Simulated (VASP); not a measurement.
Runs of VASP 6.6.1 on Hg. Symmetry: P6_3/mmc, No. 194, hexagonal system. Conventional cell: a = 3.221 Å, b = 3.221 Å, c = 11.060 Å, α = 90.00°, β = 90.00°, γ = 120.00°. Hg (site symmetry -3m) has 12 Hg at 3.22 to 3.33 Å within 4.2 Å. Within 4.2 Å of Hg (site symmetry -6m2) lie 12 Hg at 3.22 to 3.33 Å. 

| k mesh | smearing | gap on the mesh (eV) | pressure (GPa) |
| --- | --- | --- | --- |
| 6 × 6 × 2 | fermi-dirac 0.05 eV | none | 2.3 |
| 6 × 6 × 2 | methfessel-paxton 0.2 eV | none | 2.2 |
| 6 × 6 × 2 | fermi-dirac 0.02 eV | none | 2.3 |
| 8 × 8 × 1 | fermi-dirac 0.02 eV | none | (a) |
| 6 × 6 × 2 | methfessel-paxton 0.05 eV | none | 2.3 |

Alike in all rows: task single point; level PBE; potentials or basis VASP PAW PBE potentials, release 64 (Hg); no spin polarisation; cell as given; cutoff (eV) 500.

**Question.** Estimate the missing entries.

**Answer.** (a) 3.0.

Caveats: all runs use coarse meshes; spin-orbit coupling is left out, which moves the levels of the heavy elements.

A k mesh can miss the band edges, and the runs leave out spin-orbit coupling on Hg.

A gap of «none» marks levels without a gap at the run's occupations.

Cost: 5 timed runs behind this (PBE single point; inputs of 4 atoms) took 33 to 58 s of wall time each (median 45 s), on one MPI rank of Intel Xeon Platinum 8259CL (Skylake/Cascade Lake). Launch command: `mpirun -np 1 vasp_std > vasp.out`. The hosts were shared with other jobs, which can slow a run.
